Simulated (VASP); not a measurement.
# CsGd2 (P6/mmm) in VASP: relaxation of cell and atoms with PBE

Aim: the relaxation of cell and atoms of CsGd2 with PBE.

Everything below comes from runs of VASP 6.6.1. Logs are shortened: lines on timing, memory, paths and dates and some standing lists are left out, and cuts for length are marked.

**1. The cell of the first run**

It takes space group P6/mmm (No. 191, hexagonal). Conventional cell: a = 6.518 Å, b = 6.518 Å, c = 3.596 Å, α = 90.00°, β = 90.00°, γ = 120.00°. Cs (site symmetry 6/mmm) has 2 Cs at 3.60 Å and 12 Gd at 4.17 Å within 4.7 Å. Gd (site symmetry -6m2) has 5 Gd at 3.60 to 3.76 Å and 6 Cs at 4.17 Å within 4.7 Å.

The cell was generated, and may not be a known phase.

**2. Relaxation of cell and atoms, PBE, collinear spin, ferromagnetic start**

The input, INCAR:

```
PREC = Accurate
ENCUT = 600
EDIFF = 1E-7
ISMEAR = 0
SIGMA = 0.1
LREAL = False
LASPH = True
NELM = 150
ALGO = Normal
ISIF = 3
LWAVE = False
LCHARG = False
ISPIN = 2
MAGMOM = 0 8.22 8.22
LORBIT = 11
LMAXMIX = 6
GGA = PE
IBRION = 2
NSW = 90
EDIFFG = -0.04
```

The input, KPOINTS:

```
Automatic mesh
0
Gamma
  3 3 6
```

The input, POSCAR:

```
CsGd2
1.0
    6.5178881113      0.0000000000      0.0000000000
   -3.2589440557      5.6446566834      0.0000000000
    0.0000000000      0.0000000000      3.5961258161
Cs Gd
1 2
Direct
    0.0000000000      0.0000000000      0.0000000000
    0.3333333333      0.6666666667      0.5000000000
    0.6666666667      0.3333333333      0.5000000000
```

Potentials or basis: VASP PAW PBE potentials, release 64 (Cs_sv, Gd).

On the command line:

```
cat potpaw_PBE.64/Cs_sv/POTCAR potpaw_PBE.64/Gd/POTCAR > POTCAR
mpirun -np 1 vasp_std > vasp.out
```

OUTCAR:

```text
PREC = Accurate
   ENCUT = 600
   EDIFF = 1E-7
   ISMEAR = 0
   LREAL = False
   LASPH = True
   NELM = 150
   ISIF = 3
   ISPIN = 2
   LORBIT = 11
   GGA = PE
   IBRION = 2
   NSW = 90
   EDIFFG = -0.04

 ion  position               nearest neighbor table
   1  0.000  0.000  0.000-
   2  0.333  0.667  0.500-
   3  0.667  0.333  0.500-

  LATTYP: Found a hexagonal cell.
 ALAT       =     6.5178881113
 C/A-ratio  =     0.5517317503

  Lattice vectors:

 A1 = (   6.5178881113,   0.0000000000,   0.0000000000)
 A2 = (  -3.2589440557,   5.6446566834,   0.0000000000)
 A3 = (   0.0000000000,   0.0000000000,   3.5961258161)

Analysis of symmetry for initial positions (statically):
=====================================================================
 Subroutine PRICEL returns:
 Original cell was already a primitive cell.

 Routine SETGRP: Setting up the symmetry group for a
 hexagonal supercell.

 Subroutine GETGRP returns: Found 24 space group operations
 (whereof 24 operations were pure point group operations)
 out of a pool of 24 trial point group operations.

The static configuration has the point symmetry D_6h.

Analysis of symmetry for dynamics (positions and initial velocities):
=====================================================================
 Subroutine PRICEL returns:
 Original cell was already a primitive cell.

 Routine SETGRP: Setting up the symmetry group for a
 hexagonal supercell.

 Subroutine GETGRP returns: Found 24 space group operations
 (whereof 24 operations were pure point group operations)
 out of a pool of 24 trial point group operations.

The dynamic configuration has the point symmetry D_6h.

Analysis of structural, dynamic, and magnetic symmetry:
=====================================================================
 Subroutine PRICEL returns:
 Original cell was already a primitive cell.

 Routine SETGRP: Setting up the symmetry group for a
 hexagonal supercell.

 Subroutine GETGRP returns: Found 24 space group operations
 (whereof 24 operations were pure point group operations)
 out of a pool of 24 trial point group operations.

The overall configuration has the point symmetry D_6h.

 Subroutine INISYM returns: Found 24 space group operations
 (whereof 24 operations are pure point group operations),
 and found     1 'primitive' translations

----------------------------------------------------------------------------------------

                                     Primitive cell

  volume of cell :     132.3059

  direct lattice vectors                    reciprocal lattice vectors
     6.517888111  0.000000000  0.000000000     0.153423929  0.088579346  0.000000000
    -3.258944056  5.644656683  0.000000000     0.000000000  0.177158693  0.000000000
     0.000000000  0.000000000  3.596125816     0.000000000  0.000000000  0.278077034

  length of vectors
     6.517888111  6.517888111  3.596125816     0.177158693  0.177158693  0.278077034

  position of ions in fractional coordinates (direct lattice)
     0.000000000  0.000000000  0.000000000
     0.333333333  0.666666667  0.500000000
     0.666666667  0.333333333  0.500000000

  ion indices of the primitive-cell ions
   primitive index   ion index
                 1           1
                 2           2
                 3           3

----------------------------------------------------------------------------------------

 KPOINTS: Automatic mesh

Automatic generation of k-mesh.
 Grid dimensions read from file:
 generate k-points for:    3    3    6

 Generating k-lattice:

  Cartesian coordinates                     Fractional coordinates (reciprocal lattice)
     0.051141310  0.029526449  0.000000000     0.333333333 -0.000000000  0.000000000
     0.000000000  0.059052898  0.000000000     0.000000000  0.333333333  0.000000000
     0.000000000  0.000000000  0.046346172     0.000000000  0.000000000  0.166666667

  Length of vectors
     0.059052898  0.059052898  0.046346172

  Shift w.r.t. Gamma in fractional coordinates (k-lattice)
     0.000000000  0.000000000  0.000000000

 Subroutine IBZKPT returns following result:
 ===========================================

 Found     12 irreducible k-points:

 Following reciprocal coordinates:
            Coordinates               Weight
  0.000000  0.000000  0.000000      1.000000
  0.333333 -0.000000  0.000000      6.000000
  0.333333  0.333333  0.000000      2.000000
  0.000000  0.000000  0.166667      2.000000
  0.333333 -0.000000  0.166667     12.000000
  0.333333  0.333333  0.166667      4.000000
  0.000000  0.000000  0.333333      2.000000
  0.333333 -0.000000  0.333333     12.000000
  0.333333  0.333333  0.333333      4.000000
  0.000000  0.000000  0.500000      1.000000
  0.333333 -0.000000  0.500000      6.000000
  0.333333  0.333333  0.500000      2.000000
   k-points           NKPTS =     12   k-points in BZ     NKDIM =     12   number of bands    NBANDS=     35
   number of dos      NEDOS =    301   number of ions     NIONS =      3
   total plane-waves  NPLWV =  87480
   dimension x,y,z NGX =    54 NGY =   54 NGZ =   30
   dimension x,y,z NGXF=   108 NGYF=  108 NGZF=   60
   ions per type =               1   2
   NGX,Y,Z   is equivalent  to a cutoff of  13.77, 13.77, 13.87 a.u.
   NGXF,Y,Z  is equivalent  to a cutoff of  27.55, 27.55, 27.74 a.u.
 SYSTEM =  unknown system
   PREC   = accura    normal or accurate (medium, high low for compatibility)
   ISTART =      0    job   : 0-new  1-cont  2-samecut
   ICHARG =      2    charge: 1-file 2-atom 10-const
   ISPIN  =      2    spin polarized calculation?
   LNONCOLLINEAR =      F non collinear calculations
   LSORBIT =      F    spin-orbit coupling
   LASPH  =      T    aspherical Exc in radial PAW
   ENCUT  =  600.0 eV  44.10 Ry    6.64 a.u.  13.02 13.02  7.18*2*pi/ulx,y,z
   NELM   =    150;   NELMIN=  2; NELMDL= -5     # of ELM steps
   EDIFF  = 0.1E-06   stopping-criterion for ELM
   LREAL  =      F    real-space projection
   EDIFFG = -.4E-01   stopping-criterion for IOM
   NSW    =     90    number of steps for IOM
   IBRION =      2    ionic relax: 0-MD 1-quasi-New 2-CG
   NFREE  =      1    steps in history (QN), initial steepest desc. (CG)
   ISIF   =      3    stress and relaxation
   ISYM   =      2    0-nonsym 1-usesym 2-fastsym
   POTIM  = 0.5000    time-step for ionic-motion
   TEBEG  =    0.0;   TEEND  =   0.0 temperature during run
   PSTRESS=    0.0 pullay stress
   NELECT =      45.0000    total number of electrons
   NUPDOWN=      -1.0000    fix difference up-down
   EMIN   =  10.00;   EMAX   =-10.00  energy-range for DOS
   EFERMI =   0.00;   METHOD = LEGACY
   ISMEAR =     0;   SIGMA  =   0.10  broadening in eV -4-tet -1-fermi 0-gaus
   EFERMI_NEDOS =   21; number of points for ismear=-14 and -15
   IALGO  =     38    algorithm
   IMIX   =      4    mixing-type and parameters
     AMIX     =   0.40;   BMIX     =  1.00
     AMIX_MAG =   1.60;   BMIX_MAG =  1.00
  volume/ion in A,a.u.               =      44.10       297.61
  Fermi-wavevector in a.u.,A,eV,Ry     =   1.142754  2.159491 17.767652  1.305886
  Thomas-Fermi vector in A             =   2.279451
   LORBIT       =     11    0 simple, 1 ext, 2 COOP (PROOUT), +10 PAW based schemes
   GGA     = PE    functional components
   LHFCALC =     F    Hartree Fock is set to
   AEXX    =    0.0000 exact exchange contribution
   IVDW    =     0    specifies the selected vdW correction
   LEPSILON=     F    determine dielectric tensor
   LRPA    =     F    only Hartree local field effects (RPA)
 conjugate gradient relaxation of ions
 spin polarized calculation
 Gauss-broadening in eV      SIGMA  =   0.10
  energy-cutoff  :      600.00
  volume of cell :      132.31
 maximum number of plane-waves:      4461
 NGX is ok and might be reduce to    54

--------------------------------------- Ionic step        1  -------------------------------------------

 number of electron      44.9999998 magnetization      16.4088185

 Free energy of the ion-electron system (eV)
  ---------------------------------------------------
  ext. energy  EPLUGINS =         0.00000000
  ---------------------------------------------------
  free energy    TOTEN  =       -22.22545750 eV

  energy without entropy =      -22.18565425  energy(sigma->0) =      -22.20555588

------------------------ aborting loop because EDIFF is reached ----------------------------------------

  FORCE on cell =-STRESS in cart. coord.  units (eV):
  Direction    XX          YY          ZZ          XY          YZ          ZX
  --------------------------------------------------------------------------------------
  -------------------------------------------------------------------------------------
  Total       -0.0601429     -0.0601429      0.3380460      0.0000000      0.0000000      0.0000000
  in kB       -0.7283087     -0.7283087      4.0936152      0.0000000      0.0000000      0.0000000
  external PRESSURE =       0.8789993 kB  Pullay stress =       0.0000000 kB
[... 61 lines left out ...]
--------------------------------------- Ionic step        3  -------------------------------------------

 number of electron      45.0000002 magnetization      16.4249569

 Free energy of the ion-electron system (eV)
  ---------------------------------------------------
  ext. energy  EPLUGINS =         0.00000000
  ---------------------------------------------------
  free energy    TOTEN  =       -22.22750590 eV

  energy without entropy =      -22.18651091  energy(sigma->0) =      -22.20700841

 E-fermi :   2.3029     XC(G=0):  -8.6256

 val. band max:        2.2905388640   @ k =   0.3333  -0.0000   0.5000
 cond. band min:       2.3029688342   @ k =   0.3333  -0.0000   0.0000
 fundamental gap:      0.0124299702
 Fermi energy:         2.3028953817

 spin component 1

 k-point     1 :       0.0000    0.0000    0.0000
  band No.  band energies     occupation
      1     -43.4576      1.00000
      2     -43.4396      1.00000
      3     -20.9534      1.00000
      4     -20.9534      1.00000
      5     -20.7880      1.00000
      6     -20.7880      1.00000
[... 433 lines left out ...]
     33       3.2450      0.00000
     34       3.2450      0.00000
 Fermi energy:         2.3028953817

 spin component 2

 k-point     1 :       0.0000    0.0000    0.0000
  band No.  band energies     occupation
      1     -40.1412      1.00000
      2     -40.1187      1.00000
      3     -20.4529      1.00000
      4     -18.5056      1.00000
      5     -18.5056      1.00000
      6     -18.3079      1.00000
[... 433 lines left out ...]
     33       4.3782      0.00000
     34       4.3782      0.00000
 [bands above 34 left out]

------------------------ aborting loop because EDIFF is reached ----------------------------------------

  FORCE on cell =-STRESS in cart. coord.  units (eV):
  Direction    XX          YY          ZZ          XY          YZ          ZX
  --------------------------------------------------------------------------------------
  -------------------------------------------------------------------------------------
  Total       -0.0244629     -0.0244629     -0.0354523      0.0000000      0.0000000      0.0000000
  in kB       -0.2937993     -0.2937993     -0.4257827      0.0000000      0.0000000      0.0000000
  external PRESSURE =      -0.3377938 kB  Pullay stress =       0.0000000 kB
[... 18 lines left out ...]
  FREE ENERGIE OF THE ION-ELECTRON SYSTEM (eV)
  ---------------------------------------------------
  free  energy   TOTEN  =       -22.2275059001 eV

  energy  without entropy=      -22.1865109106  energy(sigma->0) =      -22.20700841

 reached required accuracy - stopping structural energy minimisation

 total charge

# of ion       s       p       d       f       tot
--------------------------------------------------
    1        1.855   4.621   0.097   0.000   6.573
    2        2.075   5.552   0.514   7.031  15.172
    3        2.075   5.552   0.514   7.031  15.172
--------------------------------------------------
tot          6.005  15.725   1.125  14.062  36.917

 magnetization (x)

# of ion       s       p       d       f       tot
--------------------------------------------------
    1        0.013   0.016   0.025   0.000   0.054
    2        0.009  -0.057   0.361   6.776   7.088
    3        0.009  -0.057   0.361   6.776   7.088
--------------------------------------------------
tot          0.031  -0.099   0.746  13.551  14.229
```

Run time: 12 min. Hardware: 1 thread of AMD EPYC 9R45 (Zen 5), shared host; peak memory 0.39 GiB.

What came out:

* Free energy: -22.2275 eV
* Relaxed volume: 44.47 Å³/atom
* Relaxed cell: a = 6.503 Å, b = 6.503 Å, c = 3.643 Å, α = 90.00°, β = 90.00°, γ = 120.00°
* Space group after relaxing (to 0.1 Å): P6/mmm (No. 191)
* Energy gained by relaxing: 0.7 meV/atom
* Ionic steps: 3
* Pressure after relaxing: 0.0 GPa
* Net moment: 16.42 μB per cell
* Site moments: Cs +0.05; Gd +7.09 μB
* Valence electrons inside the program's atomic spheres: Cs 6.57; Gd 15.17

The path:
```tsv
step	energy change (eV)	largest force (eV/Å)	pressure (GPa)	volume (Å³)
1	0.0000	0.0000	0.09	132.31
2	-0.0015	0.0000	0.02	132.77
3	-0.0020	0.0000	-0.03	133.40
```

Final structure:
```
Cs Gd
1.0
     6.50286    0.00000    0.00000
    -3.25143    5.63164    0.00000
     0.00000    0.00000    3.64274
Cs Gd
1 2
Direct
  0.00000 0.00000 0.00000
  0.33333 0.66667 0.50000
  0.66667 0.33333 0.50000
```

Caveat: the k points lie up to 0.37 Å⁻¹ apart in the final cell; spin-orbit coupling is left out, which moves the levels of the heavy elements; semilocal functionals describe open f shells poorly, which spoils levels, moments and volumes. The state reached can hang on the start; a lower one may exist.
